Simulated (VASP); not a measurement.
Write the native input for VASP 6.6.1 that does the following.

* Task: single point
* Functional: LDA
* Potentials or basis: VASP PAW LDA potentials, release 64 (Ac, N)
* Cutoff: 520 eV
* k mesh: 6 × 6 × 4
* Occupations: gaussian, width 0.05 eV
* Spin: no spin polarisation
* Dipole correction: no
* Further INCAR settings: ALGO = Normal; EDIFF = 1e-06; NBANDS = 24

The structure of AcN lies in POSCAR:

```
AcN
1.0
    4.1637481362      0.0000000000      0.0000000000
   -2.0818740682      3.6059116609      0.0000000000
    0.0000000000      0.0000000000      5.8032455372
Ac N
2 2
Direct
    0.0000000000      0.0000000000      0.0000000000
    0.0000000000      0.0000000000      0.5000000000
    0.3333333333      0.6666666667      0.2500000000
    0.6666666667      0.3333333333      0.7500000000
```

One way to write it, as run:

INCAR

```
  ALGO = Normal
  EDIFF = 1E-6
  ENCUT = 520
  GGA = CA
  ISIF = 2
  ISMEAR = 0
  LASPH = T
  LCHARG = F
  LREAL = F
  LWAVE = F
  NBANDS = 24
  NELM = 100
  PREC = Accurate
  SIGMA = 0.05
```

KPOINTS

```
k-points
0
Gamma
  6 6 4
```

Potentials or basis: VASP PAW LDA potentials, release 64 (Ac, N).

The run is started by

```sh
$ cat potpaw_LDA.64/Ac/POTCAR potpaw_LDA.64/N/POTCAR > POTCAR
$ mpirun -np 1 vasp_std > vasp.out
```

Results of the run:

| Property | Result |
| --- | --- |
| Pressure | -7.7 GPa |
| Band gap on the k mesh | 0.12 eV (least direct gap 0.18 eV) |

Caveat: the stress differs along the axes, from -26 to 29 GPa; spin-orbit coupling is left out, which moves the levels of the heavy elements.

Run time: 34 s on 1 thread of Intel(R) Xeon(R) Platinum 8488C (Sapphire Rapids) (shared host), peak memory 0.2 GiB.
